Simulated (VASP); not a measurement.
# MgSe (F-43m) in VASP: notebook

Runs on MgSe. Level: PBEsol. Tasks: single point.

Everything below comes from runs of VASP 6.6.1. Logs are shortened: lines on timing, memory, paths and dates and some standing lists are left out, and cuts for length are marked.

### 1 The cell of the first run

Symmetry: F-43m, No. 216, cubic system. Conventional cell: a = 5.937 Å, b = 5.937 Å, c = 5.937 Å, α = 90.00°, β = 90.00°, γ = 90.00°. Within 3.4 Å of Mg (site symmetry -43m) lie 4 Se at 2.57 Å. Se (site symmetry -43m) has 4 Mg at 2.57 Å within 3.4 Å.

### 2 Single point, PBEsol

Input file INCAR:

```
SYSTEM = MgSe
ALGO     = Normal         ! electronic algorithm
EDIFF    = 1E-6           ! SCF threshold, eV
ENCUT    = 600            ! plane-wave cutoff, eV
GGA      = PS             ! functional
GGA_COMPAT= .False.      
ISIF     = 2              ! what is computed and relaxed
ISMEAR   = 0              ! smearing method
LASPH    = .True.         ! aspherical terms in the spheres
LCHARG   = .True.         ! write CHGCAR
LELF     = .True.         ! ELF
LREAL    = .False.        ! projectors in reciprocal space
LVHAR    = .True.       
LWAVE    = .False.        ! write WAVECAR
NBANDS   = 11             ! bands
NELM     = 120            ! most SCF steps
PREC     = Accurate       ! precision mode
SIGMA    = 0.02           ! smearing width, eV
```

Input file KPOINTS:

```
k-points
0
Gamma
  8 8 8
  0 0 0
```

Input file POSCAR:

```
MgSe
1.0
    0.0000000000      2.9684320562      2.9684320562
    2.9684320562      0.0000000000      2.9684320562
    2.9684320562      2.9684320562      0.0000000000
Mg Se
1 1
Direct
    0.0000000000      0.0000000000      0.0000000000
    0.2500000000      0.2500000000      0.2500000000
```

Potentials or basis: VASP PAW PBE potentials, release 64 (Mg, Se).

The run is started by

```bash
cat potpaw_PBE.64/Mg/POTCAR potpaw_PBE.64/Se/POTCAR > POTCAR
mpirun -np 1 vasp_std > vasp.out
```

OUTCAR:

```text
SYSTEM = MgSe
   EDIFF = 1E-6
   ENCUT = 600
   GGA = PS
   ISIF = 2
   ISMEAR = 0
   LASPH = .True.
   LREAL = .False.
   NELM = 120
   PREC = Accurate

 ion  position               nearest neighbor table
   1  0.000  0.000  0.000-   2 2.57   2 2.57   2 2.57   2 2.57
   2  0.250  0.250  0.250-   1 2.57   1 2.57   1 2.57   1 2.57

  LATTYP: Found a face centered cubic cell.
 ALAT       =     5.9368641124

  Lattice vectors:

 A1 = (   0.0000000000,   2.9684320562,   2.9684320562)
 A2 = (   2.9684320562,   0.0000000000,   2.9684320562)
 A3 = (   2.9684320562,   2.9684320562,   0.0000000000)

Analysis of symmetry for initial positions (statically):
=====================================================================
 Subroutine PRICEL returns:
 Original cell was already a primitive cell.

 Routine SETGRP: Setting up the symmetry group for a
 face centered cubic supercell.

 Subroutine GETGRP returns: Found 24 space group operations
 (whereof 24 operations were pure point group operations)
 out of a pool of 48 trial point group operations.

The static configuration has the point symmetry T_d .

Analysis of symmetry for dynamics (positions and initial velocities):
=====================================================================
 Subroutine PRICEL returns:
 Original cell was already a primitive cell.

 Routine SETGRP: Setting up the symmetry group for a
 face centered cubic supercell.

 Subroutine GETGRP returns: Found 24 space group operations
 (whereof 24 operations were pure point group operations)
 out of a pool of 48 trial point group operations.

The dynamic configuration has the point symmetry T_d .

 Subroutine INISYM returns: Found 24 space group operations
 (whereof 24 operations are pure point group operations),
 and found     1 'primitive' translations

----------------------------------------------------------------------------------------

                                     Primitive cell

  volume of cell :      52.3132

  direct lattice vectors                    reciprocal lattice vectors
     0.000000000  2.968432056  2.968432056    -0.168439092  0.168439092  0.168439092
     2.968432056  0.000000000  2.968432056     0.168439092 -0.168439092  0.168439092
     2.968432056  2.968432056  0.000000000     0.168439092  0.168439092 -0.168439092

  length of vectors
     4.197996873  4.197996873  4.197996873     0.291745065  0.291745065  0.291745065

  position of ions in fractional coordinates (direct lattice)
     0.000000000  0.000000000  0.000000000
     0.250000000  0.250000000  0.250000000

  ion indices of the primitive-cell ions
   primitive index   ion index
                 1           1
                 2           2

----------------------------------------------------------------------------------------

 KPOINTS: k-points

Automatic generation of k-mesh.
 Grid dimensions read from file:
 generate k-points for:    8    8    8

 Generating k-lattice:

  Cartesian coordinates                     Fractional coordinates (reciprocal lattice)
    -0.021054886  0.021054886  0.021054886     0.125000000  0.000000000  0.000000000
     0.021054886 -0.021054886  0.021054886     0.000000000  0.125000000  0.000000000
     0.021054886  0.021054886 -0.021054886     0.000000000  0.000000000  0.125000000

  Length of vectors
     0.036468133  0.036468133  0.036468133

  Shift w.r.t. Gamma in fractional coordinates (k-lattice)
     0.000000000  0.000000000  0.000000000

 Subroutine IBZKPT returns following result:
 ===========================================

 Found     29 irreducible k-points:

 Following reciprocal coordinates:
            Coordinates               Weight
  0.000000  0.000000  0.000000      1.000000
  0.125000  0.000000  0.000000      8.000000
  0.250000  0.000000  0.000000      8.000000
  0.375000  0.000000  0.000000      8.000000
  0.500000  0.000000  0.000000      4.000000
  0.125000  0.125000  0.000000      6.000000
[... 16 lines left out ...]
  0.500000  0.250000  0.125000     48.000000
 -0.375000  0.250000  0.125000     24.000000
 [... further k-points ...]
   k-points           NKPTS =     29   k-points in BZ     NKDIM =     29   number of bands    NBANDS=     11
   number of dos      NEDOS =    301   number of ions     NIONS =      2
   total plane-waves  NPLWV =  46656
   dimension x,y,z NGX =    36 NGY =   36 NGZ =   36
   dimension x,y,z NGXF=    72 NGYF=   72 NGZF=   72
   ions per type =               1   1
   NGX,Y,Z   is equivalent  to a cutoff of  14.26, 14.26, 14.26 a.u.
   NGXF,Y,Z  is equivalent  to a cutoff of  28.51, 28.51, 28.51 a.u.
 SYSTEM =  MgSe
   PREC   = accura    normal or accurate (medium, high low for compatibility)
   ISTART =      0    job   : 0-new  1-cont  2-samecut
   ICHARG =      2    charge: 1-file 2-atom 10-const
   ISPIN  =      1    spin polarized calculation?
   LNONCOLLINEAR =      F non collinear calculations
   LSORBIT =      F    spin-orbit coupling
   LASPH  =      T    aspherical Exc in radial PAW
   ENCUT  =  600.0 eV  44.10 Ry    6.64 a.u.   8.38  8.38  8.38*2*pi/ulx,y,z
   NELM   =    120;   NELMIN=  2; NELMDL= -5     # of ELM steps
   EDIFF  = 0.1E-05   stopping-criterion for ELM
   LREAL  =      F    real-space projection
   EDIFFG = 0.1E-04   stopping-criterion for IOM
   NSW    =      0    number of steps for IOM
   IBRION =     -1    ionic relax: 0-MD 1-quasi-New 2-CG
   NFREE  =      0    steps in history (QN), initial steepest desc. (CG)
   ISIF   =      2    stress and relaxation
   ISYM   =      2    0-nonsym 1-usesym 2-fastsym
   POTIM  = 0.5000    time-step for ionic-motion
   TEBEG  =    0.0;   TEEND  =   0.0 temperature during run
   PSTRESS=    0.0 pullay stress
   NELECT =       8.0000    total number of electrons
   NUPDOWN=      -1.0000    fix difference up-down
   EMIN   =  10.00;   EMAX   =-10.00  energy-range for DOS
   EFERMI =   0.00;   METHOD = LEGACY
   ISMEAR =     0;   SIGMA  =   0.02  broadening in eV -4-tet -1-fermi 0-gaus
   EFERMI_NEDOS =   21; number of points for ismear=-14 and -15
   IALGO  =     38    algorithm
   IMIX   =      4    mixing-type and parameters
     AMIX     =   0.40;   BMIX     =  1.00
     AMIX_MAG =   1.60;   BMIX_MAG =  1.00
  volume/ion in A,a.u.               =      26.16       176.51
  Fermi-wavevector in a.u.,A,eV,Ry     =   0.875456  1.654372 10.427824  0.766423
  Thomas-Fermi vector in A             =   1.995129
   LORBIT       =      0    0 simple, 1 ext, 2 COOP (PROOUT), +10 PAW based schemes
   GGA     = PS    functional components
   LHFCALC =     F    Hartree Fock is set to
   AEXX    =    0.0000 exact exchange contribution
   IVDW    =     0    specifies the selected vdW correction
   LEPSILON=     F    determine dielectric tensor
   LRPA    =     F    only Hartree local field effects (RPA)
 non-spin polarized calculation
 Gauss-broadening in eV      SIGMA  =   0.02
  energy-cutoff  :      600.00
  volume of cell :       52.31
 maximum number of plane-waves:      1807
 NGX is ok and might be reduce to    36
   NGX = 17   NGY = 17   NGZ = 17

 number of electron       8.0000000 magnetization

 Free energy of the ion-electron system (eV)
  ---------------------------------------------------
  ext. energy  EPLUGINS =         0.00000000
  ---------------------------------------------------
  free energy    TOTEN  =        -8.00604603 eV

  energy without entropy =       -8.00604603  energy(sigma->0) =       -8.00604603

 E-fermi :   0.7133     XC(G=0):  -8.3733

 val. band max:        0.6099504265   @ k =   0.0000   0.0000   0.0000
 cond. band min:       3.1324201888   @ k =   0.0000   0.0000   0.0000
 fundamental gap:      2.5224697623
 Fermi energy:         0.7132784057

 k-point     1 :       0.0000    0.0000    0.0000
  band No.  band energies     occupation
      1     -11.0303      2.00000
      2       0.6100      2.00000
      3       0.6100      2.00000
      4       0.6100      2.00000
      5       3.1324      0.00000
      6       7.6793      0.00000
      7       7.6793      0.00000
      8       7.6793      0.00000
      9      10.8690      0.00000
     10      10.8690      0.00000
     11      12.1808      0.00000

 k-point     2 :       0.1250    0.0000    0.0000
  band No.  band energies     occupation
      1     -10.9562      2.00000
      2      -0.1859      2.00000
      3       0.5488      2.00000
      4       0.5488      2.00000
      5       3.8901      0.00000
      6       7.5071      0.00000
      7       7.8551      0.00000
      8       7.8551      0.00000
      9      10.3051      0.00000
     10      10.3051      0.00000
     11      12.1439      0.00000

 k-point     3 :       0.2500    0.0000    0.0000
  band No.  band energies     occupation
      1     -10.7660      2.00000
      2      -1.4040      2.00000
      3       0.4118      2.00000
      4       0.4118      2.00000
      5       4.6991      0.00000
      6       7.7041      0.00000
      7       7.9311      0.00000
      8       7.9311      0.00000
      9      10.2831      0.00000
     10      10.2831      0.00000
     11      11.3349      0.00000

 k-point     4 :       0.3750    0.0000    0.0000
  band No.  band energies     occupation
      1     -10.5562      2.00000
      2      -2.3149      2.00000
      3       0.2877      2.00000
      4       0.2877      2.00000
      5       4.8000      0.00000
      6       7.6271      0.00000
      7       7.6271      0.00000
      8       8.4127      0.00000
      9      11.3692      0.00000
     10      11.5390      0.00000
     11      11.5390      0.00000

 k-point     5 :       0.5000    0.0000    0.0000
  band No.  band energies     occupation
      1     -10.4624      2.00000
      2      -2.6523      2.00000
      3       0.2395      2.00000
      4       0.2395      2.00000
      5       4.7551      0.00000
      6       7.4725      0.00000
      7       7.4725      0.00000
      8       8.6385      0.00000
      9      12.0750      0.00000
     10      13.3889      0.00000
     11      13.3889      0.00000
[... 211 lines left out ...]
 k-point    21 :       0.5000    0.5000    0.0000
  band No.  band energies     occupation
      1     -10.2774      2.00000
      2      -2.3671      2.00000
      3      -0.5170      2.00000
      4      -0.5170      2.00000
      5       3.8944      0.00000
      6       5.4288      0.00000
      7      11.2478      0.00000
      8      11.8137      0.00000
      9      11.8137      0.00000
     10      14.2002      0.00000
     11      14.2002      0.00000

 k-point    22 :       0.3750    0.2500    0.1250
  band No.  band energies     occupation
      1     -10.6193      2.00000
      2      -1.6204      2.00000
      3      -0.3195      2.00000
      4       0.1836      2.00000
      5       5.6170      0.00000
      6       6.6409      0.00000
      7       7.4774      0.00000
      8       8.9723      0.00000
      9       9.6199      0.00000
     10      12.1805      0.00000
     11      13.7715      0.00000

 k-point    23 :       0.5000    0.2500    0.1250
  band No.  band energies     occupation
      1     -10.4458      2.00000
      2      -2.1100      2.00000
      3      -0.6937      2.00000
      4      -0.0084      2.00000
      5       5.8915      0.00000
      6       6.5792      0.00000
      7       7.7877      0.00000
      8       8.9196      0.00000
      9      10.6696      0.00000
     10      12.7554      0.00000
     11      13.6998      0.00000

 k-point    24 :      -0.3750    0.2500    0.1250
  band No.  band energies     occupation
      1     -10.3695      2.00000
      2      -2.3166      2.00000
      3      -0.8066      2.00000
      4      -0.1093      2.00000
      5       5.9561      0.00000
      6       6.3334      0.00000
      7       8.6522      0.00000
      8       8.8735      0.00000
      9      10.8105      0.00000
     10      12.4274      0.00000
     11      14.0034      0.00000

 [... further k-points ...]

------------------------ aborting loop because EDIFF is reached ----------------------------------------

  FORCE on cell =-STRESS in cart. coord.  units (eV):
  Direction    XX          YY          ZZ          XY          YZ          ZX
  --------------------------------------------------------------------------------------
  -------------------------------------------------------------------------------------
  Total        0.0009337      0.0009337      0.0009337      0.0000000     -0.0000000     -0.0000000
  in kB        0.0285966      0.0285966      0.0285966      0.0000000     -0.0000000     -0.0000000
  external PRESSURE =       0.0285966 kB  Pullay stress =       0.0000000 kB

 VOLUME and BASIS-vectors are now :
 -----------------------------------------------------------------------------
  energy-cutoff  :      600.00
  volume of cell :       52.31
      direct lattice vectors                 reciprocal lattice vectors
     0.000000000  2.968432056  2.968432056    -0.168439092  0.168439092  0.168439092
     2.968432056  0.000000000  2.968432056     0.168439092 -0.168439092  0.168439092
     2.968432056  2.968432056  0.000000000     0.168439092  0.168439092 -0.168439092

 POSITION                                       TOTAL-FORCE (eV/Angst)
 -----------------------------------------------------------------------------------
      0.00000      0.00000      0.00000        -0.000000     -0.000000     -0.000000
      1.48422      1.48422      1.48422         0.000000      0.000000      0.000000
 -----------------------------------------------------------------------------------
    total drift:                                0.000000      0.000000      0.000000

  FREE ENERGIE OF THE ION-ELECTRON SYSTEM (eV)
  ---------------------------------------------------
  free  energy   TOTEN  =        -8.0060460275 eV

  energy  without entropy=       -8.0060460275  energy(sigma->0) =       -8.00604603
```

It took 45 s on 1 thread of AMD EPYC 7R43 (Zen 3), shared host; peak memory 0.17 GiB.

Results:

```
Free energy            : -8.0060 eV
Pressure               : 0.0 GPa
Band gap on the k mesh : 2.52 eV
```

Levels at points of the mesh, in eV from the valence-band top:
```
           k point  band 1  band 2  band 3  band 4  band 5  band 6  band 7  band 8  band 9
(0.00, 0.00, 0.00)  -11.64    0.00    0.00    0.00    2.52    7.07    7.07    7.07   10.26
(0.50, 0.00, 0.00)  -11.07   -3.26   -0.37   -0.37    4.15    6.86    6.86    8.03   11.46
(0.50, 0.50, 0.00)  -10.89   -2.98   -1.13   -1.13    3.28    4.82   10.64   11.20   11.20
```

Caveat: the PAW data sets were made with another functional, which shifts forces and pressure a little.

### 3 Single point, PBEsol

Input file INCAR:

```
PREC     = Accurate       # precision mode
ENCUT    = 600            # plane-wave cutoff, eV
EDIFF    = 1E-6           # SCF threshold, eV
ISMEAR   = 0              # smearing method
SIGMA    = 0.02           # smearing width, eV
LREAL    = False          # projectors in reciprocal space
LASPH    = True           # aspherical terms in the spheres
NELM     = 120            # most SCF steps
ALGO     = Normal         # electronic algorithm
ISIF     = 2              # what is computed and relaxed
LWAVE    = False          # write WAVECAR
LCHARG   = False          # write CHGCAR
GGA      = PS             # functional
NBANDS   = 11             # bands
GGA_COMPAT= False
```

Input file KPOINTS:

```
Automatic mesh
0
Gamma
  8 8 8
```

POSCAR is that of step 2.

Potentials or basis: VASP PAW PBE potentials, release 64 (Mg, Se).

The run is started by

```bash
cat potpaw_PBE.64/Mg/POTCAR potpaw_PBE.64/Se/POTCAR > POTCAR
mpirun -np 1 vasp_std > vasp.out
```

Wall time 27 s (1 thread of AMD EPYC 7R43 (Zen 3), shared host); peak memory 0.17 GiB.

Results (log left out):

```
Free energy            : -8.0060 eV
Pressure               : 0.0 GPa
Band gap on the k mesh : 2.52 eV
```

Levels at points of the mesh, in eV from the valence-band top:
| k point | band 1 | band 2 | band 3 | band 4 | band 5 | band 6 | band 7 | band 8 | band 9 |
| --- | --- | --- | --- | --- | --- | --- | --- | --- | --- |
| (0.00, 0.00, 0.00) | -11.64 | 0.00 | 0.00 | 0.00 | 2.52 | 7.07 | 7.07 | 7.07 | 10.26 |
| (0.50, 0.00, 0.00) | -11.07 | -3.26 | -0.37 | -0.37 | 4.15 | 6.86 | 6.86 | 8.03 | 11.46 |
| (0.50, 0.50, 0.00) | -10.89 | -2.98 | -1.13 | -1.13 | 3.28 | 4.82 | 10.64 | 11.20 | 11.20 |

Caveat: the PAW data sets were made with another functional, which shifts forces and pressure a little.
